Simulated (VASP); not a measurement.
## BeS: single point with PBE

Crystal: BeS.

```
Be S
1.0
     0.00000    2.42500    2.42500
     2.42500    0.00000    2.42500
     2.42500    2.42500    0.00000
Be S
1 1
Direct
  0.00000 0.00000 0.00000
  0.76856 0.76856 0.73144
```

This cell differs from its parent crystal: one atom moved.

```json
{
  "Program": "VASP 6.6.1",
  "Task": "single point",
  "Functional": "PBE",
  "Potentials or basis": "VASP PAW PBE potentials, release 64 (Be, S)",
  "Cutoff": "600 eV",
  "k mesh": "8 × 8 × 8",
  "Occupations": "gaussian, width 0.02 eV",
  "Spin": "no spin polarisation"
}
```

* Pressure: 2.0 GPa
* Largest force: 0.752 eV/Å
* Band gap on the k mesh: 2.81 eV (least direct gap 5.31 eV)

Forces in eV/Å, atoms in the order of the input:
```
Be   0.000  0.000  0.752
S    0.000  0.000 -0.752
```

Stress tensor (GPa, compression positive):
```
2.12 2.29 0.00
2.29 2.12 0.00
0.00 0.00 1.78
```

Levels at points of the mesh, in eV from the valence-band top:
| k point | band 1 | band 2 | band 3 | band 4 | band 5 | band 6 | band 7 | band 8 |
| --- | --- | --- | --- | --- | --- | --- | --- | --- |
| (0.00, 0.00, 0.00) | -13.97 | -0.61 | -0.25 | 0.00 | 5.31 | 5.34 | 5.56 | 5.64 |
| (0.50, 0.00, 0.00) | -12.36 | -5.99 | -1.59 | -1.12 | 5.16 | 5.89 | 6.51 | 10.78 |
| (0.00, 0.00, 0.50) | -12.37 | -6.13 | -1.46 | -1.06 | 5.20 | 6.07 | 6.74 | 11.05 |
| (0.50, 0.50, 0.00) | -11.82 | -5.29 | -3.10 | -2.76 | 2.83 | 4.66 | 12.39 | 12.63 |
| (0.00, 0.50, 0.50) | -11.82 | -5.31 | -2.90 | -2.90 | 2.81 | 4.61 | 12.53 | 12.56 |

Wall time 60 s on 1 thread of Intel Xeon 8259CL, with other jobs on the host, peak memory 0.17 GiB.

Caveat: the cell differs from its parent crystal (one atom moved). A k mesh can miss the band edges.
